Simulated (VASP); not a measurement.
# Pt3Cl (P6_3/mmc) in VASP: single point with PBE

Aim: the single point of Pt3Cl with PBE.

All numbers are computed with VASP 6.6.1; they aren't measurements. Logs are shortened: lines on timing, memory, paths and dates and some standing lists are left out, and cuts for length are marked.

## Step 1: The cell of the first run

It takes space group P6_3/mmc (No. 194, hexagonal). The conventional cell has a = 5.932 Å, b = 5.932 Å, c = 4.761 Å, α = 90.00°, β = 90.00°, γ = 120.00°. Pt (site symmetry mm2) has 4 Cl at 2.93 to 2.97 Å and 8 Pt at 2.93 to 2.97 Å within 3.9 Å. Cl (site symmetry -6m2) has 12 Pt at 2.93 to 2.97 Å within 3.9 Å.

## Step 2: Single point, PBE, collinear spin

Input file INCAR:

```
  PREC = Accurate
  ENCUT = 500
  EDIFF = 1E-6
  ISMEAR = 0
  SIGMA = 0.1
  LREAL = F
  LASPH = T
  NELM = 200
  ALGO = Normal
  ISIF = 2
  LWAVE = F
  LCHARG = F
  ISPIN = 2
  MAGMOM = 1 1 1 1 1 1 0 0
  LORBIT = 11
  LMAXMIX = 4
  GGA = PE
  NBANDS = 51
  GGA_COMPAT = F
```

Input file KPOINTS:

```
regular mesh
0
Gamma
  6 6 4
```

Input file POSCAR:

```
Pt3Cl
1.0
    5.9320801776      0.0000000000      0.0000000000
   -2.9660400888      5.1373321311      0.0000000000
    0.0000000000      0.0000000000      4.7614096169
Pt Cl
6 2
Direct
    0.8330000000      0.6660000000      0.2500000000
    0.1670000000      0.8330000000      0.7500000000
    0.3340000000      0.1670000000      0.2500000000
    0.1670000000      0.3340000000      0.7500000000
    0.8330000000      0.1670000000      0.2500000000
    0.6660000000      0.8330000000      0.7500000000
    0.3333333333      0.6666666667      0.2500000000
    0.6666666667      0.3333333333      0.7500000000
```

Potentials or basis: VASP PAW PBE potentials, release 64 (Pt, Cl).

Started as:

```bash
$ cat potpaw_PBE.64/Pt/POTCAR potpaw_PBE.64/Cl/POTCAR > POTCAR
$ mpirun -np 1 vasp_std > vasp.out
```

OUTCAR:

```text
PREC = Accurate
   ENCUT = 500
   EDIFF = 1E-6
   ISMEAR = 0
   LREAL = F
   LASPH = T
   NELM = 200
   ISIF = 2
   ISPIN = 2
   LORBIT = 11
   GGA = PE

 ion  position               nearest neighbor table
   1  0.833  0.666  0.250-   8 2.93   8 2.93   2 2.93   2 2.93   6 2.93   6 2.93   5 2.96   3 2.96
                             7 2.97   7 2.97   5 2.97   3 2.97
   2  0.167  0.833  0.750-   7 2.93   7 2.93   1 2.93   1 2.93   3 2.93   3 2.93   6 2.96   4 2.96
                             8 2.97   8 2.97   6 2.97   4 2.97
   3  0.334  0.167  0.250-   8 2.93   8 2.93   4 2.93   4 2.93   2 2.93   2 2.93   5 2.96   1 2.96
                             7 2.97   7 2.97   5 2.97   1 2.97
   4  0.167  0.334  0.750-   7 2.93   7 2.93   3 2.93   3 2.93   5 2.93   5 2.93   2 2.96   6 2.96
                             8 2.97   8 2.97   2 2.97   6 2.97
   5  0.833  0.167  0.250-   8 2.93   8 2.93   4 2.93   4 2.93   6 2.93   6 2.93   3 2.96   1 2.96
                             7 2.97   7 2.97   3 2.97   1 2.97
   6  0.666  0.833  0.750-   7 2.93   7 2.93   1 2.93   1 2.93   5 2.93   5 2.93   2 2.96   4 2.96
                             8 2.97   8 2.97   2 2.97   4 2.97
   7  0.333  0.667  0.250-   2 2.93   2 2.93   6 2.93   6 2.93   4 2.93   4 2.93   1 2.97   3 2.97
                             5 2.97   5 2.97   1 2.97   3 2.97
   8  0.667  0.333  0.750-   5 2.93   5 2.93   3 2.93   3 2.93   1 2.93   1 2.93   4 2.97   6 2.97
                             2 2.97   2 2.97   4 2.97   6 2.97

  LATTYP: Found a hexagonal cell.
 ALAT       =     5.9320801776
 C/A-ratio  =     0.8026542923

  Lattice vectors:

 A1 = (   5.9320801776,   0.0000000000,   0.0000000000)
 A2 = (  -2.9660400888,   5.1373321311,   0.0000000000)
 A3 = (   0.0000000000,   0.0000000000,   4.7614096169)

Analysis of symmetry for initial positions (statically):
=====================================================================
 Subroutine PRICEL returns:
 Original cell was already a primitive cell.

 Routine SETGRP: Setting up the symmetry group for a
 hexagonal supercell.

 Subroutine GETGRP returns: Found 24 space group operations
 (whereof 12 operations were pure point group operations)
 out of a pool of 24 trial point group operations.

The static configuration has the point symmetry D_3d.
 The point group associated with its full space group is D_6h.

Analysis of symmetry for dynamics (positions and initial velocities):
=====================================================================
 Subroutine PRICEL returns:
 Original cell was already a primitive cell.

 Routine SETGRP: Setting up the symmetry group for a
 hexagonal supercell.

 Subroutine GETGRP returns: Found 24 space group operations
 (whereof 12 operations were pure point group operations)
 out of a pool of 24 trial point group operations.

The dynamic configuration has the point symmetry D_3d.
 The point group associated with its full space group is D_6h.

Analysis of structural, dynamic, and magnetic symmetry:
=====================================================================
 Subroutine PRICEL returns:
 Original cell was already a primitive cell.

 Routine SETGRP: Setting up the symmetry group for a
 hexagonal supercell.

 Subroutine GETGRP returns: Found 24 space group operations
 (whereof 12 operations were pure point group operations)
 out of a pool of 24 trial point group operations.

The overall configuration has the point symmetry D_3d.
 The point group associated with its full space group is D_6h.

 Subroutine INISYM returns: Found 24 space group operations
 (whereof 12 operations are pure point group operations),
 and found     1 'primitive' translations

----------------------------------------------------------------------------------------

                                     Primitive cell

  volume of cell :     145.1043

  direct lattice vectors                    reciprocal lattice vectors
     5.932080178  0.000000000  0.000000000     0.168574930  0.097326781  0.000000000
    -2.966040089  5.137332131  0.000000000     0.000000000  0.194653562  0.000000000
     0.000000000  0.000000000  4.761409617     0.000000000  0.000000000  0.210021838

  length of vectors
     5.932080178  5.932080178  4.761409617     0.194653562  0.194653562  0.210021838

  position of ions in fractional coordinates (direct lattice)
     0.833000000  0.666000000  0.250000000
     0.167000000  0.833000000  0.750000000
     0.334000000  0.167000000  0.250000000
     0.167000000  0.334000000  0.750000000
     0.833000000  0.167000000  0.250000000
     0.666000000  0.833000000  0.750000000
     0.333333333  0.666666667  0.250000000
     0.666666667  0.333333333  0.750000000

  ion indices of the primitive-cell ions
   primitive index   ion index
                 1           1
                 2           2
                 3           3
                 4           4
                 5           5
                 6           6
                 7           7
                 8           8

----------------------------------------------------------------------------------------

 KPOINTS: regular mesh

Automatic generation of k-mesh.
 Grid dimensions read from file:
 generate k-points for:    6    6    4

 Generating k-lattice:

  Cartesian coordinates                     Fractional coordinates (reciprocal lattice)
     0.028095822  0.016221130  0.000000000     0.166666667 -0.000000000  0.000000000
     0.000000000  0.032442260  0.000000000     0.000000000  0.166666667  0.000000000
     0.000000000  0.000000000  0.052505460     0.000000000  0.000000000  0.250000000

  Length of vectors
     0.032442260  0.032442260  0.052505460

  Shift w.r.t. Gamma in fractional coordinates (k-lattice)
     0.000000000  0.000000000  0.000000000

 Subroutine IBZKPT returns following result:
 ===========================================

 Found     21 irreducible k-points:

 Following reciprocal coordinates:
            Coordinates               Weight
  0.000000  0.000000  0.000000      1.000000
  0.166667  0.000000  0.000000      6.000000
  0.333333  0.000000  0.000000      6.000000
  0.500000  0.000000  0.000000      3.000000
  0.166667  0.166667  0.000000      6.000000
  0.333333  0.166667  0.000000     12.000000
[... 13 lines left out ...]
  0.333333  0.166667  0.500000     12.000000
  0.333333  0.333333  0.500000      2.000000
   k-points           NKPTS =     21   k-points in BZ     NKDIM =     21   number of bands    NBANDS=     51
   number of dos      NEDOS =    301   number of ions     NIONS =      8
   total plane-waves  NPLWV =  82944
   dimension x,y,z NGX =    48 NGY =   48 NGZ =   36
   dimension x,y,z NGXF=    96 NGYF=   96 NGZF=   72
   ions per type =               6   2
   NGX,Y,Z   is equivalent  to a cutoff of  13.45, 13.45, 12.57 a.u.
   NGXF,Y,Z  is equivalent  to a cutoff of  26.90, 26.90, 25.14 a.u.
 SYSTEM =  unknown system
   PREC   = accura    normal or accurate (medium, high low for compatibility)
   ISTART =      0    job   : 0-new  1-cont  2-samecut
   ICHARG =      2    charge: 1-file 2-atom 10-const
   ISPIN  =      2    spin polarized calculation?
   LNONCOLLINEAR =      F non collinear calculations
   LSORBIT =      F    spin-orbit coupling
   LASPH  =      T    aspherical Exc in radial PAW
   ENCUT  =  500.0 eV  36.75 Ry    6.06 a.u.  10.82 10.82  8.68*2*pi/ulx,y,z
   NELM   =    200;   NELMIN=  2; NELMDL= -5     # of ELM steps
   EDIFF  = 0.1E-05   stopping-criterion for ELM
   LREAL  =      F    real-space projection
   EDIFFG = 0.1E-04   stopping-criterion for IOM
   NSW    =      0    number of steps for IOM
   IBRION =     -1    ionic relax: 0-MD 1-quasi-New 2-CG
   NFREE  =      0    steps in history (QN), initial steepest desc. (CG)
   ISIF   =      2    stress and relaxation
   ISYM   =      2    0-nonsym 1-usesym 2-fastsym
   POTIM  = 0.5000    time-step for ionic-motion
   TEBEG  =    0.0;   TEEND  =   0.0 temperature during run
   PSTRESS=    0.0 pullay stress
   NELECT =      74.0000    total number of electrons
   NUPDOWN=      -1.0000    fix difference up-down
   EMIN   =  10.00;   EMAX   =-10.00  energy-range for DOS
   EFERMI =   0.00;   METHOD = LEGACY
   ISMEAR =     0;   SIGMA  =   0.10  broadening in eV -4-tet -1-fermi 0-gaus
   EFERMI_NEDOS =   21; number of points for ismear=-14 and -15
   IALGO  =     38    algorithm
   IMIX   =      4    mixing-type and parameters
     AMIX     =   0.40;   BMIX     =  1.00
     AMIX_MAG =   1.60;   BMIX_MAG =  1.00
  volume/ion in A,a.u.               =      18.14       122.40
  Fermi-wavevector in a.u.,A,eV,Ry     =   1.307953  2.471672 23.276031  1.710740
  Thomas-Fermi vector in A             =   2.438652
   LORBIT       =     11    0 simple, 1 ext, 2 COOP (PROOUT), +10 PAW based schemes
   GGA     = PE    functional components
   LHFCALC =     F    Hartree Fock is set to
   AEXX    =    0.0000 exact exchange contribution
   IVDW    =     0    specifies the selected vdW correction
   LEPSILON=     F    determine dielectric tensor
   LRPA    =     F    only Hartree local field effects (RPA)
 spin polarized calculation
 Gauss-broadening in eV      SIGMA  =   0.10
  energy-cutoff  :      500.00
  volume of cell :      145.10
 maximum number of plane-waves:      3729
 NGX is ok and might be reduce to    48

 number of electron      74.0000006 magnetization       0.0044896

 Free energy of the ion-electron system (eV)
  ---------------------------------------------------
  ext. energy  EPLUGINS =         0.00000000
  ---------------------------------------------------
  free energy    TOTEN  =       -33.51537354 eV

  energy without entropy =      -33.43205302  energy(sigma->0) =      -33.47371328

 E-fermi :   7.3488     XC(G=0): -11.8900

 val. band max:        7.3480228457   @ k =   0.5000   0.0000   0.0000
 cond. band min:       7.3498475563   @ k =   0.3333   0.0000   0.0000
 fundamental gap:      0.0018247106
 Fermi energy:         7.3488381949

 spin component 1

 k-point     1 :       0.0000    0.0000    0.0000
  band No.  band energies     occupation
      1      -8.8752      1.00000
      2      -8.5899      1.00000
      3       1.4523      1.00000
      4       1.5561      1.00000
      5       1.9381      1.00000
      6       1.9381      1.00000
[... 41 lines left out ...]
     48      14.5652      0.00000
     49      14.5652      0.00000
[... 1038 lines left out ...]
     48      14.1609      0.00000
     49      15.5640      0.00000
 Fermi energy:         7.3488381949

 spin component 2

 k-point     1 :       0.0000    0.0000    0.0000
  band No.  band energies     occupation
      1      -8.8749      1.00000
      2      -8.5897      1.00000
      3       1.4526      1.00000
      4       1.5565      1.00000
      5       1.9382      1.00000
      6       1.9382      1.00000
[... 41 lines left out ...]
     48      14.5653      0.00000
     49      14.5653      0.00000
[... 1038 lines left out ...]
     48      14.1612      0.00000
     49      15.5642      0.00000
 [bands above 49 left out]

------------------------ aborting loop because EDIFF is reached ----------------------------------------

  FORCE on cell =-STRESS in cart. coord.  units (eV):
  Direction    XX          YY          ZZ          XY          YZ          ZX
  --------------------------------------------------------------------------------------
  -------------------------------------------------------------------------------------
  Total       -9.6230400     -9.6230400    -11.3579188      0.0000000     -0.0000000      0.0000000
  in kB     -106.2533600   -106.2533600   -125.4091264      0.0000000     -0.0000000      0.0000000
  external PRESSURE =    -112.6386155 kB  Pullay stress =       0.0000000 kB

 VOLUME and BASIS-vectors are now :
 -----------------------------------------------------------------------------
  energy-cutoff  :      500.00
  volume of cell :      145.10
      direct lattice vectors                 reciprocal lattice vectors
     5.932080178  0.000000000  0.000000000     0.168574930  0.097326781  0.000000000
    -2.966040089  5.137332131  0.000000000     0.000000000  0.194653562  0.000000000
     0.000000000  0.000000000  4.761409617     0.000000000  0.000000000  0.210021838

 POSITION                                       TOTAL-FORCE (eV/Angst)
 -----------------------------------------------------------------------------------
      2.96604      3.42146      1.19035         0.000000      0.669745     -0.000000
     -1.48005      4.27940      3.57106        -0.580016      0.334873      0.000000
      1.48599      0.85793      1.19035        -0.580016     -0.334873     -0.000000
      0.00000      1.71587      3.57106         0.000000     -0.669745     -0.000000
      4.44609      0.85793      1.19035         0.580016     -0.334873      0.000000
      1.48005      4.27940      3.57106         0.580016      0.334873      0.000000
     -0.00000      3.42489      1.19035         0.000000      0.000000      0.000000
      2.96604      1.71244      3.57106         0.000000      0.000000      0.000000
 -----------------------------------------------------------------------------------
    total drift:                               -0.000000      0.000000      0.000000

  FREE ENERGIE OF THE ION-ELECTRON SYSTEM (eV)
  ---------------------------------------------------
  free  energy   TOTEN  =       -33.5153735407 eV

  energy  without entropy=      -33.4320530246  energy(sigma->0) =      -33.47371328

 total charge

# of ion       s       p       d       tot
------------------------------------------
    1        0.523   0.309   8.042   8.873
    2        0.523   0.309   8.042   8.873
    3        0.523   0.309   8.042   8.873
    4        0.523   0.309   8.042   8.873
    5        0.523   0.309   8.042   8.873
    6        0.523   0.309   8.042   8.873
    7        1.660   3.261   0.000   4.920
    8        1.660   3.261   0.000   4.920
--------------------------------------------------
tot          6.455   8.377  48.250  63.081

 magnetization (x)

# of ion       s       p       d       tot
------------------------------------------
    1        0.000   0.000   0.001   0.001
    2        0.000   0.000   0.001   0.001
    3        0.000   0.000   0.001   0.001
    4        0.000   0.000   0.001   0.001
    5        0.000   0.000   0.001   0.001
    6        0.000   0.000   0.001   0.001
    7        0.000   0.000   0.000   0.000
    8        0.000   0.000   0.000   0.000
--------------------------------------------------
tot          0.000   0.000   0.003   0.004
```

Wall time 13 min (1 thread of Intel Xeon 8259CL, shared host); peak memory 0.43 GiB.

Results:

```yaml
Free_energy: -33.5154 eV
Pressure: -11.3 GPa
Largest_force: 0.670 eV/Å
Band_gap_on_the_k_mesh: zero (filled and empty bands overlap)
Net_moment: 0.00 μB per cell
Valence_electrons_inside_the_program's_atomic_spheres: Pt 8.87; Cl 4.92
```

Forces in eV/Å, atoms in the order of the input:
```
Pt   0.000  0.670  0.000
Pt  -0.580  0.335  0.000
Pt  -0.580 -0.335  0.000
Pt   0.000 -0.670  0.000
Pt   0.580 -0.335  0.000
Pt   0.580  0.335  0.000
Cl   0.000  0.000  0.000
Cl   0.000  0.000  0.000
```

Stress tensor (GPa, compression positive):
```
-10.63   0.00   0.00
  0.00 -10.63   0.00
  0.00   0.00 -12.54
```

Caveat: the cell stands under tension; spin-orbit coupling is left out, which moves the levels of the heavy elements.
